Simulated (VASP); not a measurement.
# NbSi (rocksalt type) in VASP: a series of runs

Runs on NbSi (rocksalt type). Level: PBE. Tasks: single point, relaxation of cell and atoms.

Program: VASP 6.6.1. These are calculated values, not measurements. Logs are shortened: lines on timing, memory, paths and dates and some standing lists are left out, and cuts for length are marked.

### 1 The cell of the first run

It takes space group I4/mmm (No. 139, tetragonal). The conventional cell has a = 3.676 Å, b = 3.676 Å, c = 5.147 Å, α = 90.00°, β = 90.00°, γ = 90.00°. Within 3.4 Å of Nb (site symmetry 4/mmm) lie 6 Si at 2.57 to 2.60 Å. Within 3.4 Å of Si (site symmetry 4/mmm) lie 6 Nb at 2.57 to 2.60 Å.

### 2 Single point, PBE (x and y stretched by +1 %, z held)

Input file INCAR:

```
ALGO = Normal ; EDIFF = 1E-6
ENCUT = 520 ; GGA = PE
ISIF = 2 ; ISMEAR = -1
LASPH = T ; LCHARG = F
LREAL = F ; LWAVE = F
NBANDS = 16 ; NELM = 80
PREC = Accurate ; SIGMA = 0.05
```

Input file KPOINTS:

```
k-points
0
Gamma
  14 14 14
```

Input file POSCAR:

```
NbSi
1.0
    0.0000000000      2.5993876739      2.5736511623
    2.5993876739      0.0000000000      2.5736511623
    2.5993876739      2.5993876739      0.0000000000
Nb Si
1 1
Direct
    0.0000000000      0.0000000000      0.0000000000
    0.5000000000      0.5000000000      0.5000000000
```

Potentials or basis: VASP PAW PBE potentials, release 64 (Nb_sv, Si).

Started as:

```console
cat potpaw_PBE.64/Nb_sv/POTCAR potpaw_PBE.64/Si/POTCAR > POTCAR
mpirun -np 1 vasp_std > vasp.out
```

OUTCAR:

```text
EDIFF = 1E-6
   ENCUT = 520
   GGA = PE
   ISIF = 2
   ISMEAR = -1
   LASPH = T
   LREAL = F
   NELM = 80
   PREC = Accurate

 ion  position               nearest neighbor table
   1  0.000  0.000  0.000-   2 2.57   2 2.57   2 2.60   2 2.60   2 2.60   2 2.60
   2  0.500  0.500  0.500-   1 2.57   1 2.57   1 2.60   1 2.60   1 2.60   1 2.60

  LATTYP: Found a body centered tetragonal cell.
 ALAT       =     3.6760893023
 C/A-ratio  =     1.4002114479

  Lattice vectors:

 A1 = (   0.0000000000,  -2.5993876739,  -2.5736511623)
 A2 = (   0.0000000000,   2.5993876739,  -2.5736511623)
 A3 = (   2.5993876739,   0.0000000000,   2.5736511623)

Analysis of symmetry for initial positions (statically):
=====================================================================
 Subroutine PRICEL returns:
 Original cell was already a primitive cell.

 Routine SETGRP: Setting up the symmetry group for a
 body centered tetragonal supercell.

 Subroutine GETGRP returns: Found 16 space group operations
 (whereof 16 operations were pure point group operations)
 out of a pool of 16 trial point group operations.

The static configuration has the point symmetry D_4h.

Analysis of symmetry for dynamics (positions and initial velocities):
=====================================================================
 Subroutine PRICEL returns:
 Original cell was already a primitive cell.

 Routine SETGRP: Setting up the symmetry group for a
 body centered tetragonal supercell.

 Subroutine GETGRP returns: Found 16 space group operations
 (whereof 16 operations were pure point group operations)
 out of a pool of 16 trial point group operations.

The dynamic configuration has the point symmetry D_4h.

 Subroutine INISYM returns: Found 16 space group operations
 (whereof 16 operations are pure point group operations),
 and found     1 'primitive' translations

----------------------------------------------------------------------------------------

                                     Primitive cell

  volume of cell :      34.7794

  direct lattice vectors                    reciprocal lattice vectors
     0.000000000  2.599387674  2.573651162    -0.192352993  0.192352993  0.194276523
     2.599387674  0.000000000  2.573651162     0.192352993 -0.192352993  0.194276523
     2.599387674  2.599387674  0.000000000     0.192352993  0.192352993 -0.194276523

  length of vectors
     3.657936110  3.657936110  3.676089302     0.334279398  0.334279398  0.334279398

  position of ions in fractional coordinates (direct lattice)
     0.000000000  0.000000000  0.000000000
     0.500000000  0.500000000  0.500000000

  ion indices of the primitive-cell ions
   primitive index   ion index
                 1           1
                 2           2

----------------------------------------------------------------------------------------

 KPOINTS: k-points

Automatic generation of k-mesh.
 Grid dimensions read from file:
 generate k-points for:   14   14   14

 Generating k-lattice:

  Cartesian coordinates                     Fractional coordinates (reciprocal lattice)
    -0.013739500  0.013739500  0.013876895     0.071428571  0.000000000  0.000000000
     0.013739500 -0.013739500  0.013876895     0.000000000  0.071428571  0.000000000
     0.013739500  0.013739500 -0.013876895     0.000000000  0.000000000  0.071428571

  Length of vectors
     0.023877100  0.023877100  0.023877100

  Shift w.r.t. Gamma in fractional coordinates (k-lattice)
     0.000000000  0.000000000  0.000000000

 Subroutine IBZKPT returns following result:
 ===========================================

 Found    244 irreducible k-points:

 Following reciprocal coordinates:
            Coordinates               Weight
  0.000000  0.000000  0.000000      1.000000
  0.071429  0.000000  0.000000      8.000000
  0.142857  0.000000  0.000000      8.000000
  0.214286 -0.000000  0.000000      8.000000
  0.285714  0.000000  0.000000      8.000000
  0.357143 -0.000000  0.000000      8.000000
[... 16 lines left out ...]
  0.214286  0.142857  0.000000      8.000000
  0.285714  0.142857  0.000000      8.000000
 [... further k-points ...]
   k-points           NKPTS =    244   k-points in BZ     NKDIM =    244   number of bands    NBANDS=     16
   number of dos      NEDOS =    301   number of ions     NIONS =      2
   total plane-waves  NPLWV =  21952
   dimension x,y,z NGX =    28 NGY =   28 NGZ =   28
   dimension x,y,z NGXF=    56 NGYF=   56 NGZF=   56
   ions per type =               1   1
   NGX,Y,Z   is equivalent  to a cutoff of  12.73, 12.73, 12.66 a.u.
   NGXF,Y,Z  is equivalent  to a cutoff of  25.45, 25.45, 25.33 a.u.
 SYSTEM =  unknown system
   PREC   = accura    normal or accurate (medium, high low for compatibility)
   ISTART =      0    job   : 0-new  1-cont  2-samecut
   ICHARG =      2    charge: 1-file 2-atom 10-const
   ISPIN  =      1    spin polarized calculation?
   LNONCOLLINEAR =      F non collinear calculations
   LSORBIT =      F    spin-orbit coupling
   LASPH  =      T    aspherical Exc in radial PAW
   ENCUT  =  520.0 eV  38.22 Ry    6.18 a.u.   6.80  6.80  6.84*2*pi/ulx,y,z
   NELM   =     80;   NELMIN=  2; NELMDL= -5     # of ELM steps
   EDIFF  = 0.1E-05   stopping-criterion for ELM
   LREAL  =      F    real-space projection
   EDIFFG = 0.1E-04   stopping-criterion for IOM
   NSW    =      0    number of steps for IOM
   IBRION =     -1    ionic relax: 0-MD 1-quasi-New 2-CG
   NFREE  =      0    steps in history (QN), initial steepest desc. (CG)
   ISIF   =      2    stress and relaxation
   ISYM   =      2    0-nonsym 1-usesym 2-fastsym
   POTIM  = 0.5000    time-step for ionic-motion
   TEBEG  =    0.0;   TEEND  =   0.0 temperature during run
   PSTRESS=    0.0 pullay stress
   NELECT =      17.0000    total number of electrons
   NUPDOWN=      -1.0000    fix difference up-down
   EMIN   =  10.00;   EMAX   =-10.00  energy-range for DOS
   EFERMI =   0.00;   METHOD = LEGACY
   ISMEAR =    -1;   SIGMA  =   0.05  broadening in eV -4-tet -1-fermi 0-gaus
   EFERMI_NEDOS =   21; number of points for ismear=-14 and -15
   IALGO  =     38    algorithm
   IMIX   =      4    mixing-type and parameters
     AMIX     =   0.40;   BMIX     =  1.00
     AMIX_MAG =   1.60;   BMIX_MAG =  1.00
  volume/ion in A,a.u.               =      17.39       117.35
[... 36 lines left out ...]
      3     -21.3304      2.00000
      4     -21.3284      2.00000
      5      -0.5647      2.00000
      6       8.7751      2.00000
[... 8 lines left out ...]
     15      19.1797      0.00000
     16      23.0444      0.00000

 k-point     2 :       0.0714    0.0000    0.0000
  band No.  band energies     occupation
      1     -45.3146      2.00000
      2     -21.3396      2.00000
      3     -21.3317      2.00000
      4     -21.3302      2.00000
      5      -0.4688      2.00000
      6       8.6183      2.00000
[... 8 lines left out ...]
     15      19.4719      0.00000
     16      22.6366      0.00000

 k-point     3 :       0.1429    0.0000    0.0000
  band No.  band energies     occupation
      1     -45.3124      2.00000
      2     -21.3668      2.00000
      3     -21.3354      2.00000
      4     -21.3334      2.00000
      5      -0.1863      2.00000
      6       8.1157      2.00000
[... 8 lines left out ...]
     15      20.0599      0.00000
     16      22.0628      0.00000

 k-point     4 :       0.2143   -0.0000    0.0000
  band No.  band energies     occupation
      1     -45.3094      2.00000
      2     -21.4058      2.00000
      3     -21.3406      2.00000
      4     -21.3381      2.00000
      5       0.2681      2.00000
      6       7.3696      2.00000
[... 8 lines left out ...]
     15      20.7796      0.00000
     16      20.9277      0.00000

 k-point     5 :       0.2857    0.0000    0.0000
  band No.  band energies     occupation
      1     -45.3060      2.00000
      2     -21.4488      2.00000
      3     -21.3464      2.00000
      4     -21.3433      2.00000
      5       0.8698      2.00000
      6       6.4880      2.00000
[... 8 lines left out ...]
     15      19.7081      0.00000
     16      19.8229      0.00000

 k-point     6 :       0.3571   -0.0000    0.0000
  band No.  band energies     occupation
      1     -45.3029      2.00000
      2     -21.4872      2.00000
      3     -21.3517      2.00000
      4     -21.3479      2.00000
      5       1.5813      2.00000
      6       5.5602      2.00000
[... 8 lines left out ...]
     15      18.7359      0.00000
     16      18.8843      0.00000

 k-point     7 :       0.4286   -0.0000    0.0000
  band No.  band energies     occupation
      1     -45.3008      2.00000
      2     -21.5136      2.00000
      3     -21.3553      2.00000
      4     -21.3511      2.00000
      5       2.3277      2.00000
      6       4.6819      2.00000
[... 8 lines left out ...]
     15      18.5334      0.00000
     16      18.6861      0.00000

 k-point     8 :       0.5000    0.0000    0.0000
  band No.  band energies     occupation
      1     -45.3001      2.00000
      2     -21.5230      2.00000
      3     -21.3566      2.00000
      4     -21.3523      2.00000
      5       2.7801      2.00000
      6       4.1857      2.00000
[... 8 lines left out ...]
     15      18.7235      0.00000
     16      18.8745      0.00000

 k-point     9 :       0.0714    0.0714    0.0000
  band No.  band energies     occupation
      1     -45.3143      2.00000
      2     -21.3379      2.00000
      3     -21.3340      2.00000
      4     -21.3340      2.00000
      5      -0.4349      2.00000
      6       8.7379      2.00000
[... 8 lines left out ...]
     15      19.6132      0.00000
     16      22.4950      0.00000
[... 172 lines left out ...]
 k-point    19 :      -0.2143    0.0714    0.0000
  band No.  band energies     occupation
      1     -45.3078      2.00000
      2     -21.4205      2.00000
      3     -21.3490      2.00000
      4     -21.3403      2.00000
      5       0.5143      2.00000
      6       7.0435      2.00000
[... 8 lines left out ...]
     15      19.7327      0.00000
     16      20.8103      0.00000

 k-point    20 :      -0.1429    0.0714    0.0000
  band No.  band energies     occupation
      1     -45.3110      2.00000
      2     -21.3817      2.00000
      3     -21.3424      2.00000
      4     -21.3352      2.00000
      5       0.0191      2.00000
      6       7.8548      2.00000
[... 8 lines left out ...]
     15      19.8882      0.00000
     16      21.5477      0.00000

 k-point    21 :      -0.0714    0.0714    0.0000
  band No.  band energies     occupation
      1     -45.3134      2.00000
      2     -21.3530      2.00000
      3     -21.3355      2.00000
      4     -21.3322      2.00000
      5      -0.3147      2.00000
      6       8.4146      2.00000
[... 8 lines left out ...]
     15      19.8308      0.00000
     16      21.8412      0.00000

 k-point    22 :       0.1429    0.1429    0.0000
  band No.  band energies     occupation
      1     -45.3114      2.00000
      2     -21.3641      2.00000
      3     -21.3439      2.00000
      4     -21.3439      2.00000
      5      -0.0658      2.00000
      6       7.7928      2.00000
[... 8 lines left out ...]
     15      20.7624      0.00000
     16      21.3970      0.00000

 k-point    23 :       0.2143    0.1429    0.0000
  band No.  band energies     occupation
      1     -45.3091      2.00000
      2     -21.3900      2.00000
      3     -21.3506      2.00000
      4     -21.3480      2.00000
      5       0.2509      2.00000
      6       7.2469      2.00000
[... 8 lines left out ...]
     15      20.2454      0.00000
     16      20.8156      0.00000

 k-point    24 :       0.2857    0.1429    0.0000
  band No.  band energies     occupation
      1     -45.3061      2.00000
      2     -21.4256      2.00000
      3     -21.3572      2.00000
      4     -21.3527      2.00000
      5       0.7145      2.00000
      6       6.6662      2.00000
[... 8 lines left out ...]
     15      19.6908      0.00000
     16      20.1704      0.00000

 [... further k-points ...]

------------------------ aborting loop because EDIFF is reached ----------------------------------------

  FORCE on cell =-STRESS in cart. coord.  units (eV):
  Direction    XX          YY          ZZ          XY          YZ          ZX
  --------------------------------------------------------------------------------------
  -------------------------------------------------------------------------------------
  Total       -0.8525883     -0.8525883     -0.2423393      0.0000000      0.0000000      0.0000000
  in kB      -39.2760821    -39.2760821    -11.1638133      0.0000000      0.0000000      0.0000000
  external PRESSURE =     -29.9053258 kB  Pullay stress =       0.0000000 kB

 VOLUME and BASIS-vectors are now :
 -----------------------------------------------------------------------------
  energy-cutoff  :      520.00
  volume of cell :       34.78
      direct lattice vectors                 reciprocal lattice vectors
     0.000000000  2.599387674  2.573651162    -0.192352993  0.192352993  0.194276523
     2.599387674  0.000000000  2.573651162     0.192352993 -0.192352993  0.194276523
     2.599387674  2.599387674  0.000000000     0.192352993  0.192352993 -0.194276523

 POSITION                                       TOTAL-FORCE (eV/Angst)
 -----------------------------------------------------------------------------------
      0.00000      0.00000      0.00000        -0.000000      0.000000      0.000000
      2.59939      2.59939      2.57365         0.000000     -0.000000      0.000000
 -----------------------------------------------------------------------------------
    total drift:                               -0.000000      0.000000      0.000000

  FREE ENERGIE OF THE ION-ELECTRON SYSTEM (eV)
  ---------------------------------------------------
  free  energy   TOTEN  =       -16.0892151204 eV

  energy  without entropy=      -16.0764891562  energy(sigma->0) =      -16.08285214
```

It took 2 min on 1 thread of AMD EPYC 7R43 (Zen 3), shared host; peak memory 0.22 GiB.

Results:

```
Free energy            : -16.0892 eV
Pressure               : -3.0 GPa
Band gap on the k mesh : zero (an odd number of electrons rules out a gap without spin polarisation)
```

Stress tensor (GPa, compression positive):
```
-3.93  0.00  0.00
 0.00 -3.93  0.00
 0.00  0.00 -1.12
```

Caveat: the cell differs from its parent crystal (x and y stretched by +1 %, z held); an odd number of electrons without spin polarisation forces a metal; a magnetic or distorted state may lie lower.

### 3 Single point, PBE (equal xy, yz and zx shear strains of -1.5 %)

Input file INCAR:

```
SYSTEM = NbSi
PREC = Accurate
ENCUT = 520
EDIFF = 1E-7
ISMEAR = -1
SIGMA = 0.05
LREAL = .FALSE.
LASPH = .TRUE.
NELM = 100
ALGO = Normal
ISIF = 2
LWAVE = .FALSE.
LCHARG = .TRUE.
GGA = PE
LELF = .TRUE.
LVHAR = .TRUE.
NBANDS = 16
```

Input file KPOINTS:

```
regular mesh
0
G
  14 14 14
  0 0 0
```

Input file POSCAR:

```
NbSi
1.0
   -0.0386047674      2.5543487786      2.5543487786
    2.5543487786     -0.0386047674      2.5543487786
    2.5543487786      2.5543487786     -0.0386047674
Nb Si
1 1
Direct
    0.0000000000      0.0000000000      0.0000000000
    0.5000000000      0.5000000000      0.5000000000
```

Potentials or basis: VASP PAW PBE potentials, release 64 (Nb_sv, Si).

Started as:

```console
cat potpaw_PBE.64/Nb_sv/POTCAR potpaw_PBE.64/Si/POTCAR > POTCAR
mpirun -np 1 vasp_std > vasp.out
```

Run time: 2.5 min. Hardware: 1 thread of AMD EPYC 7R43 (Zen 3), shared host; peak memory 0.23 GiB.

The run converged. Its results:

| Property | Result |
| --- | --- |
| Free energy | -16.0957 eV |
| Pressure | -0.1 GPa |
| Band gap on the k mesh | zero (an odd number of electrons rules out a gap without spin polarisation) |

Stress tensor (GPa, compression positive):
```
-0.14  0.45  0.45
 0.45 -0.14  0.45
 0.45  0.45 -0.14
```

Levels at points of the mesh, in eV from the Fermi level:
```tsv
k point	band 4	band 5	band 6	band 7	band 8	band 9	band 10	band 11	band 12	band 13
(0.00, 0.00, 0.00)	-31.33	-10.72	-1.36	-1.36	-1.14	-0.74	-0.74	2.30	2.30	2.53
(0.50, 0.00, 0.00)	-31.36	-7.32	-5.96	-3.28	-3.11	1.15	1.30	2.46	4.37	6.77
(0.50, 0.50, 0.00)	-31.40	-8.45	-3.54	-3.21	-0.12	0.11	0.31	1.90	1.93	3.01
(0.50, 0.50, 0.50)	-31.37	-7.16	-5.94	-3.35	-3.35	1.32	1.32	2.60	4.18	6.78
```

Caveat: the cell differs from its parent crystal (equal xy, yz and zx shear strains of -1.5 %); an odd number of electrons without spin polarisation forces a metal; a magnetic or distorted state may lie lower.

### 4 Relaxation of cell and atoms, PBE

This run uses another cell than the first one, of 17.06 Å³/atom.

Input file INCAR:

```
SYSTEM = NbSi
ALGO = Normal
EDIFF = 1E-6
EDIFFG = -0.005
ENCUT = 600
GGA = PE
IBRION = 2
ISIF = 3
ISMEAR = -1
LASPH = .TRUE.
LCHARG = .FALSE.
LREAL = .FALSE.
LWAVE = .FALSE.
NELM = 100
NSW = 100
PREC = Accurate
SIGMA = 0.05
```

Input file KPOINTS:

```
k-points
0
G
  14 14 14
  0 0 0
```

Input file POSCAR:

```
NbSi
1.0
    0.0000000000      2.5742341955      2.5742341955
    2.5742341955      0.0000000000      2.5742341955
    2.5742341955      2.5742341955      0.0000000000
Nb Si
1 1
Direct
    0.0000000000      0.0000000000      0.0000000000
    0.5000000000      0.5000000000      0.5000000000
```

Started as:

```console
cat potpaw_PBE.64/Nb_sv/POTCAR potpaw_PBE.64/Si/POTCAR > POTCAR
mpirun -np 1 vasp_std > vasp.out
```

Wall time 1.7 min (1 thread of AMD EPYC 7R43 (Zen 3), shared host); peak memory 0.18 GiB.

It converged, with:

```yaml
Free_energy: -16.0978 eV
Relaxed_volume: 17.03 Å³/atom
Relaxed_cell: a = 3.639 Å, b = 3.639 Å, c = 3.639 Å, α = 60.00°, β = 60.00°, γ = 60.00°
Space_group_after_relaxing_to_0.1_Å: Fm-3m (No. 225)
Energy_gained_by_relaxing: 0.0 meV/atom
Ionic_steps: 3
Pressure_after_relaxing: 0.0 GPa
Band_gap_on_the_k_mesh: zero (an odd number of electrons rules out a gap without spin polarisation)
```

Final structure:
```yaml
crystal:
  lattice:
    - [0.00000, 2.57283, 2.57283]
    - [2.57283, 0.00000, 2.57283]
    - [2.57283, 2.57283, 0.00000]
  atoms:
    - { symbol: Nb, position: [0.00000, 0.00000, 0.00000] }
    - { symbol: Si, position: [0.50000, 0.50000, 0.50000] }
```

Levels at points of the mesh, in eV from the Fermi level:
```tsv
k point	band 4	band 5	band 6	band 7	band 8	band 9	band 10	band 11	band 12
(0.00, 0.00, 0.00)	-31.34	-10.72	-1.29	-1.29	-1.29	-0.75	-0.75	2.38	2.38
(0.50, 0.00, 0.00)	-31.36	-7.28	-5.96	-3.24	-3.24	1.26	1.26	2.48	4.32
(0.50, 0.50, 0.00)	-31.41	-8.46	-3.54	-3.21	-0.01	-0.01	0.31	1.92	1.92
```

Caveat: an odd number of electrons without spin polarisation forces a metal; a magnetic or distorted state may lie lower.

### 5 The runs side by side

```tsv
task	cell	cutoff (eV)	gap on the mesh (eV)	pressure (GPa)
single point	a = 3.658, b = 3.658, c = 3.676 Å, angles 59.8, 59.8, 60.3°, 2 atoms	520	none	-3.0
single point	a = 3.613 Å, angles 61.0°, 2 atoms	520	none	-0.1
relaxation of cell and atoms	relaxed from a = 3.641 Å, angles 60.0°, 2 atoms	600	none	0.0
```

Alike in all rows: level PBE; potentials or basis VASP PAW PBE potentials, release 64 (Nb_sv, Si); no spin polarisation; k mesh 14 × 14 × 14; smearing fermi-dirac 0.05 eV.

Caveats: an odd number of electrons without spin polarisation forces a metal; a magnetic or distorted state may lie lower.

Absolute energies hang on the potentials; compare differences alone.
